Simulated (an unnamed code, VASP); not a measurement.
Two plane-wave programs on Sn3Br

INCAR

```
SYSTEM = Sn3Br
PREC = Accurate
ENCUT = 600
EDIFF = 1E-7
ISMEAR = 0
SIGMA = 0.1
LREAL = .False.
LASPH = .True.
NELM = 80
ALGO = Normal
ISIF = 3
LWAVE = .False.
LCHARG = .False.
GGA = PE
IBRION = 2
NSW = 90
EDIFFG = -0.04
```

KPOINTS

```
Automatic mesh
0
Gamma
  6 6 4
  0 0 0
```

The input POSCAR:

```
Sn3Br
1.0
    4.5778769100      0.0000000000      0.0000000000
   -2.2889384600      3.9645577000      0.0000000000
    0.0000000000      0.0000000000      6.9264965000
Sn Br
3 1
Direct
    0.5000000000      0.0000000000      0.0000000000
    0.0000000000      0.5000000000      0.0000000000
    0.5000000000      0.5000000000      0.0000000000
    0.0000000000      0.0000000000      0.0000000000
```

Input for the unnamed code:

```yaml
crystal:
  lattice:
    - [4.57787691, 0.0, 0.0]
    - [-2.28893846, 3.9645577, 0.0]
    - [0.0, 0.0, 6.9264965]
  atoms:
    - { symbol: Sn, position: [0.5, 0.0, 0.0] }
    - { symbol: Sn, position: [0.0, 0.5, 0.0] }
    - { symbol: Sn, position: [0.5, 0.5, 0.0] }
    - { symbol: Br, position: [0.0, 0.0, 0.0] }
basis:
  ecutwfc: 420
kpoints:
  mp_grid: { grid: [6, 6, 4] }
hamiltonian:
  xc: pbe
scf:
  occupations: { method: gaussian, width: 0.1 }
  lower_state_search: "off"
output:
  forces: true
  stress: true
  eigenvalues: true
relax:
  adjacent_minimum: "off"
  f_tol: 0.04
  max_steps: 70
  cell: { stress_tol: 0.4 }
```

Alike in both runs: task relaxation of cell and atoms; functional PBE; k mesh 6 × 6 × 4; occupations gaussian, width 0.1 eV; no spin polarisation.

```csv
,VASP,unnamed code
version,VASP 6.6.1,unnamed code
potentials or method,"VASP PAW PBE potentials, release 64 (Sn_d, Br), cutoff 600 eV","scalar-relativistic, plane waves, PAW"
valence electrons in the cell,49,49
```

```csv
,VASP,unnamed code,unnamed code less VASP
"gap on the k mesh at the Fermi level, each at its own relaxed structure (eV)",none,none,-
relaxed volume (Å³/atom),60.56,29.47,-31.087
relaxed cell length with the largest relative difference (Å),6.355,2.948,-3.4071
```

A gap of «none» marks a metal or a gap that the smearing closes. One of these differences is far larger than is usual between the two programs; its cause wasn't traced.

Noted on VASP's run: the volume moved by over 15 %.

Cost of the runs:

- unnamed code: 64 s of wall time on 1 thread of an Intel Xeon 6975P-C (Granite Rapids), started by `dft run input.yaml --threads 1 --pin off --max-ram 2560MiB --backend cpu --events-out ev --progress --plain --runs-dir out`.

Each run was timed once on a host shared with other jobs, which can slow it. The unnamed code's time covers its whole relaxation, of 28 steps. The unnamed code was a development build. These times show the scale of the cost.
